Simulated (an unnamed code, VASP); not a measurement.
## AgCl: VASP beside the unnamed code

```
Ag Cl
1.0
     3.44538    0.00000    0.00000
     0.00000    3.44538    0.00000
     0.00000    0.00000    3.44538
Ag Cl
1 1
Direct
  0.00000 0.00000 0.00000
  0.50000 0.50000 0.50000
```

Change from the starting cell: volume scaled by 1.01, crystal datasets.

Alike in both runs: task electric field gradients; functional PBEsol; k mesh 9 × 9 × 9; occupations fermi-dirac, width 0.01 eV; no spin polarisation.

|  | VASP | unnamed code |
| --- | --- | --- |
| version | VASP 6.6.1 | unnamed code |
| potentials or method | VASP PAW PBE potentials, release 64 (Ag, Cl), cutoff 520 eV | all-electron PAW with datasets made for the crystal, scalar-relativistic |

VASP gave:

```
gap on the k mesh at the Fermi level (eV) : 0.44
pressure (GPa)                            : -5.1
```

Q: Estimate the unnamed code's values.

A: gap on the k mesh at the Fermi level (eV): 0.44; pressure (GPa): -5.0.

VASP's potentials were made for PBE, not for PBEsol. The unnamed code ran all-electron here, and VASP with PAW potentials.

Cost of the runs:

- unnamed code: 4 s of wall time on 1 thread of an Arm Neoverse V2, started by `dft run input.yaml --threads 1 --pin off --max-ram 3072MiB --backend cpu --events-out ev --progress --plain --runs-dir out`.

Each run was timed once on a host shared with other jobs, which can slow it. A time includes anything else that the run computed. The unnamed code was a development build.
